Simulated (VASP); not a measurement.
# CdSiN2 (P3m1) in VASP: notebook

CdSiN2 is run at these levels: r2SCAN; tasks: single point.

Everything below comes from runs of VASP 6.6.1. Logs are shortened: lines on timing, memory, paths and dates and some standing lists are left out, and cuts for length are marked.

### 1 The cell of the first run

The structure is trigonal, space group P3m1 (No. 156). The conventional cell has a = 3.117 Å, b = 3.117 Å, c = 5.687 Å, α = 90.00°, β = 90.00°, γ = 120.00°. Cd (site symmetry 3m) has 4 N at 2.14 to 2.27 Å within 2.8 Å. Si (site symmetry 3m) has 4 N at 1.62 to 1.91 Å within 2.2 Å. N (site symmetry 3m) has 3 Si at 1.91 Å and 1 Cd at 2.27 Å within 2.5 Å. N (site symmetry 3m) has 1 Si at 1.62 Å and 3 Cd at 2.14 Å within 2.2 Å.

### 2 Single point, r2SCAN (uniaxial z strain -1.0%)

POSCAR

```
CdSiN2
1.0
    3.1173230796      0.0000000000      0.0000000000
   -1.5586615398      2.6996809788      0.0000000000
    0.0000000000      0.0000000000      5.6871425087
Cd Si N
1 1 2
Direct
    0.3333333333      0.6666666667      0.0111955228
    0.6666666667      0.3333333333      0.5225606478
    0.3333333333      0.6666666667      0.4094966602
    0.6666666667      0.3333333333      0.8067471692
```

INCAR.step1

```
SYSTEM = CdSiN2
ALGO = Normal
EDIFF = 1E-5
ENCUT = 660
GGA = PE
GGA_COMPAT = .False.
ISMEAR = -1
LASPH = .True.
LCHARG = .False.
LREAL = .False.
LWAVE = .True.
NBANDS = 21
NELM = 120
PREC = Accurate
SIGMA = 0.02
```

INCAR.step2

```
SYSTEM = CdSiN2
ALGO = Normal
EDIFF = 1E-6
ENCUT = 660
GGA_COMPAT = .False.
ISIF = 2
ISMEAR = -1
ISTART = 1
LASPH = .True.
LCHARG = .False.
LMIXTAU = .True.
LREAL = .False.
LWAVE = .False.
METAGGA = R2SCAN
NBANDS = 21
NELM = 120
PREC = Accurate
SIGMA = 0.02
```

KPOINTS

```
k-points
0
Gamma
  12 12 4
  0 0 0
```

Potentials or basis: VASP PAW PBE potentials, release 64 (Cd, Si, N).

Command:

```sh
cat potpaw_PBE.64/Cd/POTCAR potpaw_PBE.64/Si/POTCAR potpaw_PBE.64/N/POTCAR > POTCAR
cp INCAR.step1 INCAR
mpirun -np 1 vasp_std > vasp.out
cp INCAR.step2 INCAR
mpirun -np 1 vasp_std > vasp.out
```

OUTCAR:

```text
SYSTEM = CdSiN2
   EDIFF = 1E-6
   ENCUT = 660
   ISIF = 2
   ISMEAR = -1
   ISTART = 1
   LASPH = .True.
   LREAL = .False.
   METAGGA = R2SCAN
   NELM = 120
   PREC = Accurate

 ion  position               nearest neighbor table
   1  0.333  0.667  0.011-   4 2.14   4 2.14   4 2.14   3 2.27   2 3.31   2 3.31   2 3.31   2 3.42
                             2 3.42   2 3.42
   2  0.667  0.333  0.523-   4 1.62   3 1.91   3 1.91   3 1.91   1 3.31   1 3.31   1 3.31   1 3.42
                             1 3.42   1 3.42
   3  0.333  0.667  0.409-   2 1.91   2 1.91   2 1.91   1 2.27
   4  0.667  0.333  0.807-   2 1.62   1 2.14   1 2.14   1 2.14

  LATTYP: Found a hexagonal cell.
 ALAT       =     3.1173230796
 C/A-ratio  =     1.8243673702

  Lattice vectors:

 A1 = (   3.1173230796,   0.0000000000,   0.0000000000)
 A2 = (  -1.5586615398,   2.6996809788,   0.0000000000)
 A3 = (   0.0000000000,   0.0000000000,   5.6871425087)

Analysis of symmetry for initial positions (statically):
=====================================================================
 Subroutine PRICEL returns:
 Original cell was already a primitive cell.

 Routine SETGRP: Setting up the symmetry group for a
 hexagonal supercell.

 Subroutine GETGRP returns: Found  6 space group operations
 (whereof  6 operations were pure point group operations)
 out of a pool of 24 trial point group operations.

The static configuration has the point symmetry C_3v.

Analysis of symmetry for dynamics (positions and initial velocities):
=====================================================================
 Subroutine PRICEL returns:
 Original cell was already a primitive cell.

 Routine SETGRP: Setting up the symmetry group for a
 hexagonal supercell.

 Subroutine GETGRP returns: Found  6 space group operations
 (whereof  6 operations were pure point group operations)
 out of a pool of 24 trial point group operations.

The dynamic configuration has the point symmetry C_3v.

 Subroutine INISYM returns: Found  6 space group operations
 (whereof  6 operations are pure point group operations),
 and found     1 'primitive' translations

----------------------------------------------------------------------------------------

                                     Primitive cell

  volume of cell :      47.8617

  direct lattice vectors                    reciprocal lattice vectors
     3.117323080  0.000000000  0.000000000     0.320788053  0.185207069  0.000000000
    -1.558661540  2.699680979  0.000000000     0.000000000  0.370414137  0.000000000
     0.000000000  0.000000000  5.687142509     0.000000000  0.000000000  0.175835228

  length of vectors
     3.117323080  3.117323080  5.687142509     0.370414137  0.370414137  0.175835228

  position of ions in fractional coordinates (direct lattice)
     0.333333333  0.666666667  0.011195523
     0.666666667  0.333333333  0.522560648
     0.333333333  0.666666667  0.409496660
     0.666666667  0.333333333  0.806747169

  ion indices of the primitive-cell ions
   primitive index   ion index
                 1           1
                 2           2
                 3           3
                 4           4

----------------------------------------------------------------------------------------

 KPOINTS: k-points

Automatic generation of k-mesh.
 Grid dimensions read from file:
 generate k-points for:   12   12    4

 Generating k-lattice:

  Cartesian coordinates                     Fractional coordinates (reciprocal lattice)
     0.026732338  0.015433922  0.000000000     0.083333333  0.000000000  0.000000000
     0.000000000  0.030867845  0.000000000     0.000000000  0.083333333  0.000000000
     0.000000000  0.000000000  0.043958807     0.000000000  0.000000000  0.250000000

  Length of vectors
     0.030867845  0.030867845  0.043958807

  Shift w.r.t. Gamma in fractional coordinates (k-lattice)
     0.000000000  0.000000000  0.000000000

 Subroutine IBZKPT returns following result:
 ===========================================

 Found     69 irreducible k-points:

 Following reciprocal coordinates:
            Coordinates               Weight
  0.000000  0.000000  0.000000      1.000000
  0.083333 -0.000000  0.000000      6.000000
  0.166667 -0.000000  0.000000      6.000000
  0.250000 -0.000000  0.000000      6.000000
  0.333333 -0.000000  0.000000      6.000000
  0.416667  0.000000  0.000000      6.000000
[... 16 lines left out ...]
  0.166667 -0.000000  0.250000      6.000000
  0.000000  0.166667  0.250000      6.000000
 [... further k-points ...]
   k-points           NKPTS =     69   k-points in BZ     NKDIM =     69   number of bands    NBANDS=     21
   number of dos      NEDOS =    301   number of ions     NIONS =      4
   total plane-waves  NPLWV =  37632
   dimension x,y,z NGX =    28 NGY =   28 NGZ =   48
   dimension x,y,z NGXF=    56 NGYF=   56 NGZF=   96
   ions per type =               1   1   2
   NGX,Y,Z   is equivalent  to a cutoff of  14.93, 14.93, 14.03 a.u.
   NGXF,Y,Z  is equivalent  to a cutoff of  29.86, 29.86, 28.06 a.u.
 SYSTEM =  CdSiN2
   PREC   = accura    normal or accurate (medium, high low for compatibility)
   ISTART =      1    job   : 0-new  1-cont  2-samecut
   ICHARG =      0    charge: 1-file 2-atom 10-const
   ISPIN  =      1    spin polarized calculation?
   LNONCOLLINEAR =      F non collinear calculations
   LSORBIT =      F    spin-orbit coupling
   LASPH  =      T    aspherical Exc in radial PAW
   ENCUT  =  660.0 eV  48.51 Ry    6.96 a.u.   6.53  6.53 11.91*2*pi/ulx,y,z
   NELM   =    120;   NELMIN=  2; NELMDL=  0     # of ELM steps
   EDIFF  = 0.1E-05   stopping-criterion for ELM
   LREAL  =      F    real-space projection
   EDIFFG = 0.1E-04   stopping-criterion for IOM
   NSW    =      0    number of steps for IOM
   IBRION =     -1    ionic relax: 0-MD 1-quasi-New 2-CG
   NFREE  =      0    steps in history (QN), initial steepest desc. (CG)
   ISIF   =      2    stress and relaxation
   ISYM   =      2    0-nonsym 1-usesym 2-fastsym
   POTIM  = 0.5000    time-step for ionic-motion
   TEBEG  =    0.0;   TEEND  =   0.0 temperature during run
   PSTRESS=    0.0 pullay stress
   NELECT =      26.0000    total number of electrons
   NUPDOWN=      -1.0000    fix difference up-down
   EMIN   =  10.00;   EMAX   =-10.00  energy-range for DOS
   EFERMI =   0.00;   METHOD = LEGACY
   ISMEAR =    -1;   SIGMA  =   0.02  broadening in eV -4-tet -1-fermi 0-gaus
   EFERMI_NEDOS =   21; number of points for ismear=-14 and -15
   IALGO  =     38    algorithm
   IMIX   =      4    mixing-type and parameters
     AMIX     =   0.40;   BMIX     =  1.00
     AMIX_MAG =   1.60;   BMIX_MAG =  1.00
  volume/ion in A,a.u.               =      11.97        80.75
  Fermi-wavevector in a.u.,A,eV,Ry     =   1.335785  2.524267 24.277161  1.784321
  Thomas-Fermi vector in A             =   2.464462
   LORBIT       =      0    0 simple, 1 ext, 2 COOP (PROOUT), +10 PAW based schemes
   METAGGA = R2SCAN    functional components
   LHFCALC =     F    Hartree Fock is set to
   AEXX    =    0.0000 exact exchange contribution
   IVDW    =     0    specifies the selected vdW correction
   LEPSILON=     F    determine dielectric tensor
   LRPA    =     F    only Hartree local field effects (RPA)
 non-spin polarized calculation
  energy-cutoff  :      660.00
  volume of cell :       47.86
 maximum number of plane-waves:      1883
 NGX is ok and might be reduce to    28
   NGX = 13   NGY = 13   NGZ = 23

 number of electron      26.0000001 magnetization

 Free energy of the ion-electron system (eV)
  ---------------------------------------------------
  ext. energy  EPLUGINS =         0.00000000
  ---------------------------------------------------
  free energy    TOTEN  =       -48.03113415 eV

  energy without entropy =      -48.03089922  energy(sigma->0) =      -48.03101668

 E-fermi :   5.9155     XC(G=0): -11.9919

 val. band max:        5.8904023776   @ k =   0.0000   0.0000   0.0000
 cond. band min:       6.5071902027   @ k =   0.0833  -0.0000   0.0000
 fundamental gap:      0.6167878251
 Fermi energy:         5.9154759326

 k-point     1 :       0.0000    0.0000    0.0000
  band No.  band energies     occupation
      1     -13.3514      2.00000
      2      -9.9440      2.00000
      3      -3.4964      2.00000
      4      -3.0292      2.00000
      5      -3.0292      2.00000
      6      -2.3132      2.00000
[... 13 lines left out ...]
     20      20.0157      0.00000
     21      20.0157      0.00000

 k-point     2 :       0.0833   -0.0000    0.0000
  band No.  band energies     occupation
      1     -13.2606      2.00000
      2      -9.9090      2.00000
      3      -3.4254      2.00000
      4      -3.0442      2.00000
      5      -2.9784      2.00000
      6      -2.3285      2.00000
[... 13 lines left out ...]
     20      18.8159      0.00000
     21      19.5291      0.00000

 k-point     3 :       0.1667   -0.0000    0.0000
  band No.  band energies     occupation
      1     -12.9964      2.00000
      2      -9.8169      2.00000
      3      -3.3511      2.00000
      4      -2.9740      2.00000
      5      -2.8455      2.00000
      6      -2.4574      2.00000
[... 13 lines left out ...]
     20      17.6322      0.00000
     21      18.6085      0.00000
[... 457 lines left out ...]
 k-point    23 :       0.1667   -0.0000    0.2500
  band No.  band energies     occupation
      1     -12.9559      2.00000
      2      -9.9103      2.00000
      3      -3.5864      2.00000
      4      -3.0440      2.00000
      5      -2.8513      2.00000
      6      -2.4867      2.00000
[... 13 lines left out ...]
     20      17.9384      0.00000
     21      18.7530      0.00000

 k-point    24 :       0.0000    0.1667    0.2500
  band No.  band energies     occupation
      1     -12.9553      2.00000
      2      -9.9129      2.00000
      3      -3.5921      2.00000
      4      -2.9951      2.00000
      5      -2.8473      2.00000
      6      -2.4962      2.00000
[... 13 lines left out ...]
     20      17.6852      0.00000
     21      18.7819      0.00000

 [... further k-points ...]

------------------------ aborting loop because EDIFF is reached ----------------------------------------

  FORCE on cell =-STRESS in cart. coord.  units (eV):
  Direction    XX          YY          ZZ          XY          YZ          ZX
  --------------------------------------------------------------------------------------
  -------------------------------------------------------------------------------------
  Total        0.6765630      0.6765630      1.6137497      0.0000000      0.0000000     -0.0000000
  in kB       22.6480322     22.6480322     54.0204716      0.0000000      0.0000000     -0.0000000
  external PRESSURE =      33.1055120 kB  Pullay stress =       0.0000000 kB

 VOLUME and BASIS-vectors are now :
 -----------------------------------------------------------------------------
  energy-cutoff  :      660.00
  volume of cell :       47.86
      direct lattice vectors                 reciprocal lattice vectors
     3.117323080  0.000000000  0.000000000     0.320788053  0.185207069  0.000000000
    -1.558661540  2.699680979  0.000000000     0.000000000  0.370414137  0.000000000
     0.000000000  0.000000000  5.687142509     0.000000000  0.000000000  0.175835228

 POSITION                                       TOTAL-FORCE (eV/Angst)
 -----------------------------------------------------------------------------------
     -0.00000      1.79979      0.06367        -0.000000      0.000000      0.139976
      1.55866      0.89989      2.97188         0.000000     -0.000000      0.029300
     -0.00000      1.79979      2.32887        -0.000000      0.000000      0.012052
      1.55866      0.89989      4.58809        -0.000000     -0.000000     -0.181329
 -----------------------------------------------------------------------------------
    total drift:                                0.000000     -0.000000     -0.000930

  FREE ENERGIE OF THE ION-ELECTRON SYSTEM (eV)
  ---------------------------------------------------
  free  energy   TOTEN  =       -48.0311341524 eV

  energy  without entropy=      -48.0308992152  energy(sigma->0) =      -48.03101668
```

It took 10 min on 1 thread of Intel Xeon 8259CL, shared host; peak memory 0.27 GiB.

What came out:

* Free energy: -48.0311 eV
* Pressure: 3.3 GPa
* Largest force: 0.181 eV/Å
* Band gap on the k mesh: zero (filled and empty bands touch)

Forces on the atoms (eV/Å):
```
Cd   0.000  0.000  0.140
Si   0.000  0.000  0.029
N    0.000  0.000  0.012
N    0.000  0.000 -0.181
```

Caveat: the cell differs from its parent crystal (uniaxial z strain -1.0%); the cell stands under pressure; semilocal functionals underestimate gaps, and a narrow one can read as zero; the PAW data sets were made with another functional, which shifts forces and pressure a little.

### 3 Single point, r2SCAN

This run uses another cell than the first one, of 12.09 Å³/atom.

POSCAR

```
CdSiN2
1.0
    3.1173230796      0.0000000000      0.0000000000
   -1.5586615398      2.6996809788      0.0000000000
    0.0000000000      0.0000000000      5.7445883927
Cd Si N
1 1 2
Direct
    0.3333333333      0.6666666667      0.0107310088
    0.6666666667      0.3333333333      0.5236034729
    0.3333333333      0.6666666667      0.4099277696
    0.6666666667      0.3333333333      0.8057377487
```

INCAR.step1

```
PREC = Accurate
ENCUT = 660
ISMEAR = -1
SIGMA = 0.02
LREAL = False
LASPH = True
NELM = 120
NBANDS = 21
GGA = PE
ALGO = Normal
EDIFF = 1E-5
LWAVE = True
LCHARG = False
GGA_COMPAT = False
```

INCAR.step2

```
PREC = Accurate
ENCUT = 660
EDIFF = 1E-6
ISMEAR = -1
SIGMA = 0.02
LREAL = False
LASPH = True
NELM = 120
ALGO = Normal
ISIF = 2
LWAVE = False
LCHARG = True
METAGGA = R2SCAN
LMIXTAU = True
LELF = True
LVHAR = True
NBANDS = 21
ISTART = 1
GGA_COMPAT = False
```

KPOINTS

```
regular mesh
0
Gamma
  12 12 4
```

Potentials or basis: VASP PAW PBE potentials, release 64 (Cd, Si, N).

Command:

```sh
cat potpaw_PBE.64/Cd/POTCAR potpaw_PBE.64/Si/POTCAR potpaw_PBE.64/N/POTCAR > POTCAR
cp INCAR.step1 INCAR
mpirun -np 1 vasp_std > vasp.out
cp INCAR.step2 INCAR
mpirun -np 1 vasp_std > vasp.out
```

It took 9.4 min on 1 thread of Intel Xeon 8259CL, shared host; peak memory 0.27 GiB.

The run converged. Its results:

```
Free energy            : -48.0422 eV
Pressure               : 1.3 GPa
Largest force          : 0.180 eV/Å
Band gap on the k mesh : zero (filled and empty bands touch)
```

Forces in eV/Å, atoms in the order of the input:
```
Cd   0.000  0.000  0.144
Si   0.000  0.000  0.028
N    0.000  0.000  0.008
N    0.000  0.000 -0.180
```

Stress tensor (GPa, compression positive):
```
1.31 0.00 0.00
0.00 1.31 0.00
0.00 0.00 1.18
```

Levels at points of the mesh, in eV from the Fermi level:
```tsv
k point	band 10	band 11	band 12	band 13	band 14	band 15	band 16	band 17
(0.00, 0.00, 0.00)	-4.41	-2.89	-0.13	-0.02	-0.02	2.99	6.86	6.86
(0.50, 0.00, 0.00)	-5.47	-4.26	-3.66	-0.71	1.83	4.37	5.30	7.50
(0.00, 0.00, 0.50)	-4.35	-4.35	-0.12	-0.12	1.48	2.60	6.77	6.92
(0.50, 0.00, 0.50)	-5.38	-3.78	-3.10	-0.98	1.65	3.51	5.11	7.42
```

Caveat: semilocal functionals underestimate gaps, and a narrow one can read as zero; the PAW data sets were made with another functional, which shifts forces and pressure a little.

### 4 Single point, r2SCAN (strain +1.5%)

POSCAR

```
CdSiN2
1.0
    3.1640829258      0.0000000000      0.0000000000
   -1.5820414629      2.7401761935      0.0000000000
    0.0000000000      0.0000000000      5.8307572186
Cd Si N
1 1 2
Direct
    0.3333333333      0.6666666667      0.0069028054
    0.6666666667      0.3333333333      0.5254586258
    0.3333333333      0.6666666667      0.4120683588
    0.6666666667      0.3333333333      0.8055702100
```

INCAR.step1

```
PREC = Accurate
ENCUT = 660
ISMEAR = -1
SIGMA = 0.02
LREAL = F
LASPH = T
NELM = 120
NBANDS = 21
GGA = PE
ALGO = Normal
EDIFF = 1E-5
LWAVE = T
LCHARG = F
GGA_COMPAT = F
```

INCAR.step2

```
PREC = Accurate
ENCUT = 660
EDIFF = 1E-6
ISMEAR = -1
SIGMA = 0.02
LREAL = F
LASPH = T
NELM = 120
ALGO = Normal
ISIF = 2
LWAVE = F
LCHARG = F
METAGGA = R2SCAN
LMIXTAU = T
NBANDS = 21
ISTART = 1
GGA_COMPAT = F
```

KPOINTS is that of step 3.

Command:

```sh
cat potpaw_PBE.64/Cd/POTCAR potpaw_PBE.64/Si/POTCAR potpaw_PBE.64/N/POTCAR > POTCAR
cp INCAR.step1 INCAR
mpirun -np 1 vasp_std > vasp.out
cp INCAR.step2 INCAR
mpirun -np 1 vasp_std > vasp.out
```

It took 11 min on 1 thread of Intel Xeon 8259CL, shared host; peak memory 0.27 GiB.

The run converged. Its results:

```
Free energy            : -48.0122 eV
Pressure               : -5.2 GPa
Largest force          : 0.157 eV/Å
Band gap on the k mesh : zero (filled and empty bands touch)
```

Forces on the atoms (eV/Å):
```
Cd   0.000  0.000  0.139
Si   0.000  0.000  0.024
N    0.000  0.000 -0.007
N    0.000  0.000 -0.157
```

Stress tensor (GPa, compression positive):
```
-4.54  0.00  0.00
 0.00 -4.54  0.00
 0.00  0.00 -6.47
```

Levels at points of the mesh, in eV from the Fermi level:
```tsv
k point	band 10	band 11	band 12	band 13	band 14	band 15	band 16	band 17
(0.00, 0.00, 0.00)	-4.13	-2.75	-0.29	-0.02	-0.02	2.81	6.77	6.77
(0.50, 0.00, 0.00)	-5.26	-4.11	-3.47	-0.68	1.91	4.28	5.18	7.26
(0.00, 0.00, 0.50)	-4.07	-4.07	-0.11	-0.11	1.32	2.43	6.61	6.82
(0.50, 0.00, 0.50)	-5.21	-3.69	-2.86	-0.93	1.67	3.54	4.89	7.30
```

Caveat: the cell differs from its parent crystal (strain +1.5%); the cell stands under tension; semilocal functionals underestimate gaps, and a narrow one can read as zero; the PAW data sets were made with another functional, which shifts forces and pressure a little.

(Part 1 of 2 ends here.)

The gap in the log of VASP goes by the Fermi energy; the results here count the filled bands.